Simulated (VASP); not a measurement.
# ZrB2 (P6/mmm) in VASP: further runs

Runs on ZrB2. Level: LDA. Tasks: electric field gradients.

Program: VASP 6.6.1. These are calculated values, not measurements. Logs are shortened: lines on timing, memory, paths and dates and some standing lists are left out, and cuts for length are marked.

### 1 The cell of the first run

Symmetry: P6/mmm, No. 191, hexagonal system. Conventional cell: a = 3.165 Å, b = 3.165 Å, c = 3.414 Å, α = 90.00°, β = 90.00°, γ = 120.00°. Within 3.5 Å of Zr (site symmetry 6/mmm) lie 12 B at 2.50 Å and 8 Zr at 3.16 to 3.41 Å. Within 2.4 Å of B (site symmetry -6m2) lie 3 B at 1.83 Å.

### 2 Electric field gradients, LDA (zz strain of -3 %)

File INCAR:

```
ALGO = Normal ; EDIFF = 1E-8
ENCUT = 420 ; GGA = CA
GGA_COMPAT = F ; ISIF = 2
ISMEAR = -1 ; LASPH = T
LCHARG = F ; LEFG = T
LREAL = F ; LWAVE = F
NBANDS = 16 ; NELM = 120
PREC = Accurate ; SIGMA = 0.05
```

File KPOINTS:

```
k-points
0
Gamma
  12 12 9
```

File POSCAR:

```
ZrB2
1.0
    3.1649998255      0.0000000000      0.0000000000
   -1.5824999128      2.7409702519      0.0000000000
    0.0000000000      0.0000000000      3.4144000000
Zr B
1 2
Direct
    0.0000000000      0.0000000000      0.0000000000
    0.3333333333      0.6666666667      0.5000000000
    0.6666666667      0.3333333333      0.5000000000
```

Potentials or basis: VASP PAW LDA potentials, release 64 (Zr_sv, B).

Started as:

```sh
$ cat potpaw_LDA.64/Zr_sv/POTCAR potpaw_LDA.64/B/POTCAR > POTCAR
$ mpirun -np 1 vasp_std > vasp.out
```

OUTCAR:

```text
EDIFF = 1E-8
   ENCUT = 420
   GGA = CA
   ISIF = 2
   ISMEAR = -1
   LASPH = T
   LREAL = F
   NELM = 120
   PREC = Accurate

 ion  position               nearest neighbor table
   1  0.000  0.000  0.000-   2 2.50   3 2.50   2 2.50   3 2.50   3 2.50   3 2.50   2 2.50   2 2.50
                             3 2.50   3 2.50   2 2.50   2 2.50
   2  0.333  0.667  0.500-   3 1.83   3 1.83   3 1.83   1 2.50   1 2.50   1 2.50   1 2.50   1 2.50
                             1 2.50
   3  0.667  0.333  0.500-   2 1.83   2 1.83   2 1.83   1 2.50   1 2.50   1 2.50   1 2.50   1 2.50
                             1 2.50

  LATTYP: Found a hexagonal cell.
 ALAT       =     3.1649998255
 C/A-ratio  =     1.0787994276

  Lattice vectors:

 A1 = (   3.1649998255,   0.0000000000,   0.0000000000)
 A2 = (  -1.5824999128,   2.7409702519,   0.0000000000)
 A3 = (   0.0000000000,   0.0000000000,   3.4144000000)

Analysis of symmetry for initial positions (statically):
=====================================================================
 Subroutine PRICEL returns:
 Original cell was already a primitive cell.

 Routine SETGRP: Setting up the symmetry group for a
 hexagonal supercell.

 Subroutine GETGRP returns: Found 24 space group operations
 (whereof 24 operations were pure point group operations)
 out of a pool of 24 trial point group operations.

The static configuration has the point symmetry D_6h.

Analysis of symmetry for dynamics (positions and initial velocities):
=====================================================================
 Subroutine PRICEL returns:
 Original cell was already a primitive cell.

 Routine SETGRP: Setting up the symmetry group for a
 hexagonal supercell.

 Subroutine GETGRP returns: Found 24 space group operations
 (whereof 24 operations were pure point group operations)
 out of a pool of 24 trial point group operations.

The dynamic configuration has the point symmetry D_6h.

 Subroutine INISYM returns: Found 24 space group operations
 (whereof 24 operations are pure point group operations),
 and found     1 'primitive' translations

----------------------------------------------------------------------------------------

                                     Primitive cell

  volume of cell :      29.6205

  direct lattice vectors                    reciprocal lattice vectors
     3.164999825  0.000000000  0.000000000     0.315955784  0.182417157  0.000000000
    -1.582499913  2.740970252  0.000000000     0.000000000  0.364834313  0.000000000
     0.000000000  0.000000000  3.414400000     0.000000000  0.000000000  0.292877226

  length of vectors
     3.164999825  3.164999826  3.414400000     0.364834313  0.364834313  0.292877226

  position of ions in fractional coordinates (direct lattice)
     0.000000000  0.000000000  0.000000000
     0.333333333  0.666666667  0.500000000
     0.666666667  0.333333333  0.500000000

  ion indices of the primitive-cell ions
   primitive index   ion index
                 1           1
                 2           2
                 3           3

----------------------------------------------------------------------------------------

 KPOINTS: k-points

Automatic generation of k-mesh.
 Grid dimensions read from file:
 generate k-points for:   12   12    9

 Generating k-lattice:

  Cartesian coordinates                     Fractional coordinates (reciprocal lattice)
     0.026329649  0.015201430  0.000000000     0.083333333  0.000000000  0.000000000
     0.000000000  0.030402859  0.000000000     0.000000000  0.083333333  0.000000000
     0.000000000  0.000000000  0.032541914     0.000000000  0.000000000  0.111111111

  Length of vectors
     0.030402859  0.030402859  0.032541914

  Shift w.r.t. Gamma in fractional coordinates (k-lattice)
     0.000000000  0.000000000  0.000000000

 Subroutine IBZKPT returns following result:
 ===========================================

 Found     95 irreducible k-points:

 Following reciprocal coordinates:
            Coordinates               Weight
  0.000000  0.000000  0.000000      1.000000
  0.083333 -0.000000  0.000000      6.000000
  0.166667  0.000000  0.000000      6.000000
  0.250000 -0.000000  0.000000      6.000000
  0.333333 -0.000000  0.000000      6.000000
  0.416667 -0.000000  0.000000      6.000000
[... 16 lines left out ...]
  0.250000 -0.000000  0.111111     12.000000
  0.333333 -0.000000  0.111111     12.000000
 [... further k-points ...]
   k-points           NKPTS =     95   k-points in BZ     NKDIM =     95   number of bands    NBANDS=     16
   number of dos      NEDOS =    301   number of ions     NIONS =      3
   total plane-waves  NPLWV =  13824
   dimension x,y,z NGX =    24 NGY =   24 NGZ =   24
   dimension x,y,z NGXF=    48 NGYF=   48 NGZF=   48
   ions per type =               1   2
   NGX,Y,Z   is equivalent  to a cutoff of  12.61, 12.61, 11.69 a.u.
   NGXF,Y,Z  is equivalent  to a cutoff of  25.21, 25.21, 23.37 a.u.
 SYSTEM =  unknown system
   PREC   = accura    normal or accurate (medium, high low for compatibility)
   ISTART =      0    job   : 0-new  1-cont  2-samecut
   ICHARG =      2    charge: 1-file 2-atom 10-const
   ISPIN  =      1    spin polarized calculation?
   LNONCOLLINEAR =      F non collinear calculations
   LSORBIT =      F    spin-orbit coupling
   LASPH  =      T    aspherical Exc in radial PAW
   ENCUT  =  420.0 eV  30.87 Ry    5.56 a.u.   5.29  5.29  5.71*2*pi/ulx,y,z
   NELM   =    120;   NELMIN=  2; NELMDL= -5     # of ELM steps
   EDIFF  = 0.1E-07   stopping-criterion for ELM
   LREAL  =      F    real-space projection
   EDIFFG = 0.1E-06   stopping-criterion for IOM
   NSW    =      0    number of steps for IOM
   IBRION =     -1    ionic relax: 0-MD 1-quasi-New 2-CG
   NFREE  =      0    steps in history (QN), initial steepest desc. (CG)
   ISIF   =      2    stress and relaxation
   ISYM   =      2    0-nonsym 1-usesym 2-fastsym
   POTIM  = 0.5000    time-step for ionic-motion
   TEBEG  =    0.0;   TEEND  =   0.0 temperature during run
   PSTRESS=    0.0 pullay stress
   NELECT =      18.0000    total number of electrons
   NUPDOWN=      -1.0000    fix difference up-down
   EMIN   =  10.00;   EMAX   =-10.00  energy-range for DOS
   EFERMI =   0.00;   METHOD = LEGACY
   ISMEAR =    -1;   SIGMA  =   0.05  broadening in eV -4-tet -1-fermi 0-gaus
   EFERMI_NEDOS =   21; number of points for ismear=-14 and -15
   IALGO  =     38    algorithm
   IMIX   =      4    mixing-type and parameters
     AMIX     =   0.40;   BMIX     =  1.00
     AMIX_MAG =   1.60;   BMIX_MAG =  1.00
  volume/ion in A,a.u.               =       9.87        66.63
  Fermi-wavevector in a.u.,A,eV,Ry     =   1.386654  2.620397 26.161419  1.922810
  Thomas-Fermi vector in A             =   2.510950
   LORBIT       =      0    0 simple, 1 ext, 2 COOP (PROOUT), +10 PAW based schemes
   GGA     = CA    functional components
   LHFCALC =     F    Hartree Fock is set to
   AEXX    =    0.0000 exact exchange contribution
   IVDW    =     0    specifies the selected vdW correction
   LEPSILON=     F    determine dielectric tensor
   LRPA    =     F    only Hartree local field effects (RPA)
 non-spin polarized calculation
  energy-cutoff  :      420.00
  volume of cell :       29.62
 maximum number of plane-waves:       591
 NGX is ok and might be reduce to    24

 number of electron      17.9999999 magnetization

 Free energy of the ion-electron system (eV)
  ---------------------------------------------------
  ext. energy  EPLUGINS =         0.00000000
  ---------------------------------------------------
  free energy    TOTEN  =       -27.46076211 eV

  energy without entropy =      -27.45844826  energy(sigma->0) =      -27.45960519

 E-fermi :  10.9549     XC(G=0): -12.7642

 val. band max:       10.9528318170   @ k =   0.0000   0.0000   0.2222
 cond. band min:      10.9668880375   @ k =   0.0000   0.0000   0.4444
 fundamental gap:      0.0140562205
 Fermi energy:        10.9548808779

 k-point     1 :       0.0000    0.0000    0.0000
  band No.  band energies     occupation
      1     -37.2880      2.00000
      2     -15.6249      2.00000
      3     -15.0845      2.00000
      4     -15.0845      2.00000
      5      -1.7947      2.00000
      6       7.9622      2.00000
[... 8 lines left out ...]
     15      15.9722      0.00000
     16      15.9722      0.00000
[... 419 lines left out ...]
 k-point    24 :       0.3333   -0.0000    0.1111
  band No.  band energies     occupation
      1     -37.1912      2.00000
      2     -15.8431      2.00000
      3     -15.5391      2.00000
      4     -15.2514      2.00000
      5       0.2996      2.00000
      6       4.3507      2.00000
[... 8 lines left out ...]
     15      18.9088      0.00000
     16      21.7361      0.00000

 [... further k-points ...]
[... 5 lines left out ...]
  --------------------------------------------------------------------------------------
  -------------------------------------------------------------------------------------
  Total       -0.6173319     -0.6173319      1.5290260      0.0000000     -0.0000000      0.0000000
  in kB      -33.3915755    -33.3915755     82.7052445      0.0000000     -0.0000000      0.0000000
  external PRESSURE =       5.3073645 kB  Pullay stress =       0.0000000 kB

 VOLUME and BASIS-vectors are now :
 -----------------------------------------------------------------------------
  energy-cutoff  :      420.00
  volume of cell :       29.62
      direct lattice vectors                 reciprocal lattice vectors
     3.164999825  0.000000000  0.000000000     0.315955784  0.182417157  0.000000000
    -1.582499913  2.740970252  0.000000000     0.000000000  0.364834313  0.000000000
     0.000000000  0.000000000  3.414400000     0.000000000  0.000000000  0.292877226

 POSITION                                       TOTAL-FORCE (eV/Angst)
 -----------------------------------------------------------------------------------
      0.00000      0.00000      0.00000         0.000000     -0.000000      0.000000
     -0.00000      1.82731      1.70720        -0.000000      0.000000      0.000000
      1.58250      0.91366      1.70720         0.000000     -0.000000     -0.000000
 -----------------------------------------------------------------------------------
    total drift:                               -0.000000      0.000000      0.000000

  FREE ENERGIE OF THE ION-ELECTRON SYSTEM (eV)
  ---------------------------------------------------
  free  energy   TOTEN  =       -27.4607621135 eV

  energy  without entropy=      -27.4584482646  energy(sigma->0) =      -27.45960519

 Electric field gradients (V/A^2)
---------------------------------------------------------------------
 ion       V_xx      V_yy      V_zz      V_xy      V_xz      V_yz
---------------------------------------------------------------------
   1     -20.160   -20.160    40.320    -0.000    -0.000     0.000
   2      -0.084    -0.084     0.169    -0.000     0.000    -0.000
   3      -0.084    -0.084     0.169    -0.000     0.000     0.000
---------------------------------------------------------------------

 Electric field gradients after diagonalization (V/A^2)
 (convention: |V_zz| > |V_xx| > |V_yy|)
----------------------------------------------------------------------
 ion       V_xx      V_yy      V_zz     asymmetry (V_yy - V_xx)/ V_zz
----------------------------------------------------------------------
   1     -20.160   -20.160    40.320       0.000
   2      -0.084    -0.084     0.169       0.000
   3      -0.084    -0.084     0.169       0.000
----------------------------------------------------------------------

           NMR quadrupolar parameters

 Cq : quadrupolar parameter    Cq=e*Q*V_zz/h
 eta: asymmetry parameters     (V_yy - V_xx)/ V_zz
 Q  : nuclear electric quadrupole moment in mb (millibarn)
----------------------------------------------------------------------
 ion       Cq(MHz)       eta       Q (mb)
----------------------------------------------------------------------
   1       0.097       0.000       1.000
   2       0.000       0.000       1.000
   3       0.000       0.000       1.000
----------------------------------------------------------------------
```

It took 17 s on 1 thread of Intel Xeon 8481C, shared host; peak memory 0.15 GiB.

Results:

| Item | Value |
| --- | --- |
| Free energy | -27.4608 eV |
| Pressure | 0.5 GPa |
| Band gap on the k mesh | zero (bands 9 and 10 overlap by 0.92 eV) |
| Largest electric field gradient by atom | Zr +40.3; B +0.2 V/Å² |

Stress tensor (GPa, compression positive):
```
-3.34  0.00  0.00
 0.00 -3.34  0.00
 0.00  0.00  8.27
```

Levels at points of the mesh, in eV from the Fermi level:
```
           k point  band 5  band 6  band 7  band 8  band 9  band 10  band 11  band 12  band 13  band 14
(0.00, 0.00, 0.00)  -12.75   -2.99   -2.99   -2.66   -2.07     3.47     3.47     4.54     4.54     4.72
(0.50, 0.00, 0.00)   -9.12   -8.41   -3.86   -3.19   -2.88     2.36     2.38     4.84     5.14     6.83
```

Electric field gradients, principal values (V/Å²):
```tsv
atom	least	middle	greatest (by size)
1 Zr	-20.160	-20.160	40.320
2 B	-0.084	-0.084	0.169
3 B	-0.084	-0.084	0.169
```

Caveat: the cell differs from its parent crystal (zz strain of -3 %); the stress differs along the axes, from -3 to 8 GPa; without QUAD_EFG the Cq values of the log hold for a quadrupole moment of 1 mb, not for the nuclei.

(Continued in part 2 of 2.)

The gap in the log of VASP goes by the Fermi energy; the results here count the filled bands.